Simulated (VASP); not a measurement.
# Te2Mo (P6_3/mmc) in VASP: single point with PBE

Aim: the single point of Te2Mo with PBE.

Program: VASP 6.6.1. These are calculated values, not measurements. Logs are shortened: lines on timing, memory, paths and dates and some standing lists are left out, and cuts for length are marked.

## (1) The cell of the first run

It takes space group P6_3/mmc (No. 194, hexagonal). The conventional cell has a = 3.557 Å, b = 3.557 Å, c = 15.332 Å, α = 90.00°, β = 90.00°, γ = 120.00°. Within 3.7 Å of Te (site symmetry 3m) lie 3 Mo at 2.74 Å and 7 Te at 3.56 to 3.62 Å. Within 3.6 Å of Mo (site symmetry -6m2) lie 6 Te at 2.74 Å and 6 Mo at 3.56 Å.

## (2) Single point, PBE

INCAR reads:

```
ALGO = Normal ; EDIFF = 1E-7
ENCUT = 520 ; GGA = PE
ISIF = 2 ; ISMEAR = 0
LASPH = T ; LCHARG = F
LREAL = F ; LWAVE = F
NBANDS = 35 ; NELM = 60
PREC = Accurate ; SIGMA = 0.02
```

KPOINTS reads:

```
k-points
0
Gamma
  12 12 2
```

POSCAR reads:

```
Te2Mo
1.0
    3.5566632721      0.0000000000      0.0000000000
   -1.7783316360      3.0801607463      0.0000000000
    0.0000000000      0.0000000000     15.3316103979
Te Mo
4 2
Direct
    0.3333333333      0.6666666667      0.6320701678
    0.6666666667      0.3333333333      0.1320701678
    0.6666666667      0.3333333333      0.3679298322
    0.3333333333      0.6666666667      0.8679298322
    0.3333333333      0.6666666667      0.2500000000
    0.6666666667      0.3333333333      0.7500000000
```

Potentials or basis: VASP PAW PBE potentials, release 64 (Te, Mo_sv).

Command:

```
> cat potpaw_PBE.64/Te/POTCAR potpaw_PBE.64/Mo_sv/POTCAR > POTCAR
> mpirun -np 1 vasp_std > vasp.out
```

OUTCAR:

```text
EDIFF = 1E-7
   ENCUT = 520
   GGA = PE
   ISIF = 2
   ISMEAR = 0
   LASPH = T
   LREAL = F
   NELM = 60
   PREC = Accurate

 ion  position               nearest neighbor table
   1  0.333  0.667  0.632-   6 2.74   6 2.74   6 2.74   4 3.62
   2  0.667  0.333  0.132-   5 2.74   5 2.74   5 2.74   3 3.62
   3  0.667  0.333  0.368-   5 2.74   5 2.74   5 2.74   2 3.62
   4  0.333  0.667  0.868-   6 2.74   6 2.74   6 2.74   1 3.62
   5  0.333  0.667  0.250-   2 2.74   3 2.74   2 2.74   3 2.74   2 2.74   3 2.74
   6  0.667  0.333  0.750-   1 2.74   4 2.74   1 2.74   4 2.74   1 2.74   4 2.74

  LATTYP: Found a hexagonal cell.
 ALAT       =     3.5566632721
 C/A-ratio  =     4.3106724548

  Lattice vectors:

 A1 = (   3.5566632721,   0.0000000000,   0.0000000000)
 A2 = (  -1.7783316360,   3.0801607463,   0.0000000000)
 A3 = (   0.0000000000,   0.0000000000,  15.3316103979)

Analysis of symmetry for initial positions (statically):
=====================================================================
 Subroutine PRICEL returns:
 Original cell was already a primitive cell.

 Routine SETGRP: Setting up the symmetry group for a
 hexagonal supercell.

 Subroutine GETGRP returns: Found 24 space group operations
 (whereof 12 operations were pure point group operations)
 out of a pool of 24 trial point group operations.

The static configuration has the point symmetry D_3d.
 The point group associated with its full space group is D_6h.

Analysis of symmetry for dynamics (positions and initial velocities):
=====================================================================
 Subroutine PRICEL returns:
 Original cell was already a primitive cell.

 Routine SETGRP: Setting up the symmetry group for a
 hexagonal supercell.

 Subroutine GETGRP returns: Found 24 space group operations
 (whereof 12 operations were pure point group operations)
 out of a pool of 24 trial point group operations.

The dynamic configuration has the point symmetry D_3d.
 The point group associated with its full space group is D_6h.

 Subroutine INISYM returns: Found 24 space group operations
 (whereof 12 operations are pure point group operations),
 and found     1 'primitive' translations

[... 96 lines left out ...]
   ISPIN  =      1    spin polarized calculation?
   LNONCOLLINEAR =      F non collinear calculations
   LSORBIT =      F    spin-orbit coupling
   LASPH  =      T    aspherical Exc in radial PAW
   ENCUT  =  520.0 eV  38.22 Ry    6.18 a.u.   6.61  6.61 28.51*2*pi/ulx,y,z
   NELM   =     60;   NELMIN=  2; NELMDL= -5     # of ELM steps
   EDIFF  = 0.1E-06   stopping-criterion for ELM
   LREAL  =      F    real-space projection
   EDIFFG = 0.1E-05   stopping-criterion for IOM
   NSW    =      0    number of steps for IOM
   IBRION =     -1    ionic relax: 0-MD 1-quasi-New 2-CG
   NFREE  =      0    steps in history (QN), initial steepest desc. (CG)
   ISIF   =      2    stress and relaxation
   ISYM   =      2    0-nonsym 1-usesym 2-fastsym
   POTIM  = 0.5000    time-step for ionic-motion
   TEBEG  =    0.0;   TEEND  =   0.0 temperature during run
   PSTRESS=    0.0 pullay stress
   NELECT =      52.0000    total number of electrons
   NUPDOWN=      -1.0000    fix difference up-down
   EMIN   =  10.00;   EMAX   =-10.00  energy-range for DOS
   EFERMI =   0.00;   METHOD = LEGACY
   ISMEAR =     0;   SIGMA  =   0.02  broadening in eV -4-tet -1-fermi 0-gaus
   EFERMI_NEDOS =   21; number of points for ismear=-14 and -15
   IALGO  =     38    algorithm
   IMIX   =      4    mixing-type and parameters
     AMIX     =   0.40;   BMIX     =  1.00
     AMIX_MAG =   1.60;   BMIX_MAG =  1.00
  volume/ion in A,a.u.               =      27.99       188.91
  Fermi-wavevector in a.u.,A,eV,Ry     =   1.107494  2.092860 16.688125  1.226543
  Thomas-Fermi vector in A             =   2.244009
   LORBIT       =      0    0 simple, 1 ext, 2 COOP (PROOUT), +10 PAW based schemes
   GGA     = PE    functional components
   LHFCALC =     F    Hartree Fock is set to
   AEXX    =    0.0000 exact exchange contribution
   IVDW    =     0    specifies the selected vdW correction
   LEPSILON=     F    determine dielectric tensor
   LRPA    =     F    only Hartree local field effects (RPA)
 non-spin polarized calculation
 Gauss-broadening in eV      SIGMA  =   0.02
  energy-cutoff  :      520.00
  volume of cell :      167.96
 maximum number of plane-waves:      4581
 NGX is ok and might be reduce to    28
   NGX = 13   NGY = 13   NGZ = 57

 number of electron      52.0000000 magnetization

 Free energy of the ion-electron system (eV)
  ---------------------------------------------------
  ext. energy  EPLUGINS =         0.00000000
  ---------------------------------------------------
  free energy    TOTEN  =       -36.07543203 eV

  energy without entropy =      -36.07543203  energy(sigma->0) =      -36.07543203

 E-fermi :   6.8916     XC(G=0):  -9.7284

 val. band max:        6.6317663956   @ k =   0.3333   0.3333   0.0000
 cond. band min:       7.6519387487   @ k =   0.2500   0.1667   0.0000
 fundamental gap:      1.0201723531
 Fermi energy:         6.8916308661

 k-point     1 :       0.0000    0.0000    0.0000
  band No.  band energies     occupation
      1     -54.0995      2.00000
      2     -54.0995      2.00000
      3     -28.2443      2.00000
      4     -28.2443      2.00000
      5     -28.1421      2.00000
      6     -28.1421      2.00000
[... 901 lines left out ...]
     34      10.1618      0.00000
     35      12.0651      0.00000

 [... further k-points ...]
[... 5 lines left out ...]
  --------------------------------------------------------------------------------------
  -------------------------------------------------------------------------------------
  Total       -0.0143925     -0.0143925      0.0785910     -0.0000000      0.0000000      0.0000000
  in kB       -0.1372912     -0.1372912      0.7496860     -0.0000000      0.0000000      0.0000000
  external PRESSURE =       0.1583679 kB  Pullay stress =       0.0000000 kB

 VOLUME and BASIS-vectors are now :
 -----------------------------------------------------------------------------
  energy-cutoff  :      520.00
  volume of cell :      167.96
      direct lattice vectors                 reciprocal lattice vectors
     3.556663272  0.000000000  0.000000000     0.281162405  0.162329190  0.000000000
    -1.778331636  3.080160746  0.000000000     0.000000000  0.324658381  0.000000000
     0.000000000  0.000000000 15.331610398     0.000000000  0.000000000  0.065224720

 POSITION                                       TOTAL-FORCE (eV/Angst)
 -----------------------------------------------------------------------------------
     -0.00000      2.05344      9.69065        -0.000000     -0.000000     -0.012969
      1.77833      1.02672      2.02485        -0.000000      0.000000     -0.012969
      1.77833      1.02672      5.64096        -0.000000     -0.000000      0.012969
     -0.00000      2.05344     13.30676        -0.000000     -0.000000      0.012969
     -0.00000      2.05344      3.83290         0.000000      0.000000      0.000000
      1.77833      1.02672     11.49871         0.000000     -0.000000      0.000000
 -----------------------------------------------------------------------------------
    total drift:                                0.000000     -0.000000      0.000000

  FREE ENERGIE OF THE ION-ELECTRON SYSTEM (eV)
  ---------------------------------------------------
  free  energy   TOTEN  =       -36.0754320342 eV

  energy  without entropy=      -36.0754320342  energy(sigma->0) =      -36.07543203
```

OSZICAR:

```text
N       E                     dE             d eps       ncg     rms          rms(c)
DAV:   1     0.382071865294E+03    0.38207E+03   -0.27005E+04  3116   0.131E+03
DAV:   2    -0.151654592137E+02   -0.39724E+03   -0.38351E+03  3265   0.307E+02
DAV:   3    -0.368209580075E+02   -0.21655E+02   -0.21220E+02  3287   0.616E+01
DAV:   4    -0.373965631723E+02   -0.57561E+00   -0.57228E+00  3217   0.985E+00
DAV:   5    -0.374126771413E+02   -0.16114E-01   -0.16110E-01  3413   0.166E+00    0.205E+01
DAV:   6    -0.366652048953E+02    0.74747E+00   -0.65190E+00  2922   0.138E+01    0.867E+00
DAV:   7    -0.365286397223E+02    0.13657E+00   -0.54024E+00  2824   0.113E+01    0.617E+00
DAV:   8    -0.360808915128E+02    0.44775E+00   -0.96580E-01  2830   0.538E+00    0.242E+00
DAV:   9    -0.360826337905E+02   -0.17423E-02   -0.23669E-01  3070   0.220E+00    0.104E+00
DAV:  10    -0.360749886188E+02    0.76452E-02   -0.34631E-02  2869   0.109E+00    0.357E-01
DAV:  11    -0.360754038992E+02   -0.41528E-03   -0.20345E-03  3024   0.204E-01    0.204E-01
DAV:  12    -0.360754721994E+02   -0.68300E-04   -0.11964E-04  2980   0.488E-02    0.194E-01
DAV:  13    -0.360754265409E+02    0.45659E-04   -0.36632E-04  2817   0.994E-02    0.286E-02
DAV:  14    -0.360754288366E+02   -0.22957E-05   -0.26553E-05  3239   0.227E-02    0.238E-02
DAV:  15    -0.360754311832E+02   -0.23466E-05   -0.34583E-06  2730   0.837E-03    0.111E-02
DAV:  16    -0.360754317525E+02   -0.56926E-06   -0.13559E-06  2795   0.486E-03    0.279E-03
DAV:  17    -0.360754319769E+02   -0.22446E-06   -0.58704E-08  2108   0.110E-03    0.117E-03
DAV:  18    -0.360754320342E+02   -0.57307E-07   -0.11465E-08  1539   0.458E-04
   1 F= -.36075432E+02 E0= -.36075432E+02  d E =-.375684E-77
```

It took 3.8 min on 1 thread of Intel Xeon Platinum 8488C (Sapphire Rapids), shared host; peak memory 0.41 GiB.

What came out:

* Free energy: -36.0754 eV
* Pressure: 0.0 GPa
* Largest force: 0.013 eV/Å
* Band gap on the k mesh: 1.02 eV (least direct gap 1.03 eV)

Forces in eV/Å, atoms in the order of the input:
```
Te   0.000  0.000 -0.013
Te   0.000  0.000 -0.013
Te   0.000  0.000  0.013
Te   0.000  0.000  0.013
Mo   0.000  0.000  0.000
Mo   0.000  0.000  0.000
```

Caveat: spin-orbit coupling is left out, which moves the levels of the heavy elements; this functional lacks dispersion, which binds the layers, so the pressure and a relaxed spacing across them are unreliable. A k mesh can miss the band edges.
